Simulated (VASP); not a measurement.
Here is a VASP 6.6.1 calculation.

INCAR

```
SYSTEM = Ir
PREC = Accurate
ENCUT = 520
EDIFF = 1E-6
ISMEAR = 0
SIGMA = 0.15
LREAL = .False.
LASPH = .True.
NELM = 60
ALGO = Fast
ISIF = 2
LWAVE = .False.
LCHARG = .False.
GGA = CA
NBANDS = 16
```

KPOINTS

```
regular mesh
0
Gamma
  16 16 12
  0 0 0
```

The input POSCAR:

```
Ir
1.0
    0.0000000000     -1.9054060557     -1.9054060557
    0.0000000000      1.9054060557     -1.9054060557
    3.8108121114      0.0000000000      0.0000000000
Ir
2
Direct
    0.5100765923      0.4899234077      0.4831531972
   -0.0100765923      0.0100765923      0.0168468028
```

Potentials or basis: VASP PAW LDA potentials, release 64 (Ir).

Run with:

```bash
$ cat potpaw_LDA.64/Ir/POTCAR > POTCAR
$ mpirun -np 1 vasp_std > vasp.out
```

Problem. Estimate the pressure.

Solution. 7.0 GPa.

Problem. What does it give for the largest force?

Solution. 2.009 eV/Å.

Problem. Predict the band gap on the k mesh.

Solution. Zero (bands 9 and 10 overlap by 3.01 eV).

Forces on the atoms (eV/Å):
```
Ir   1.885  0.694  0.000
Ir  -1.885 -0.694  0.000
```

Caveat: the cell differs from its parent crystal (atoms displaced along several vibrational modes); the cell stands under pressure; spin-orbit coupling is left out, which moves the levels of the heavy elements; forces of over 1 eV/Å act on the atoms, so gaps and moduli don't describe the material at rest.

Run time: the LDA single point behind this (2 atoms in its input) took 4.8 min of wall time on one MPI rank of Intel Xeon Platinum 8488C (Sapphire Rapids). The host was shared with other jobs.
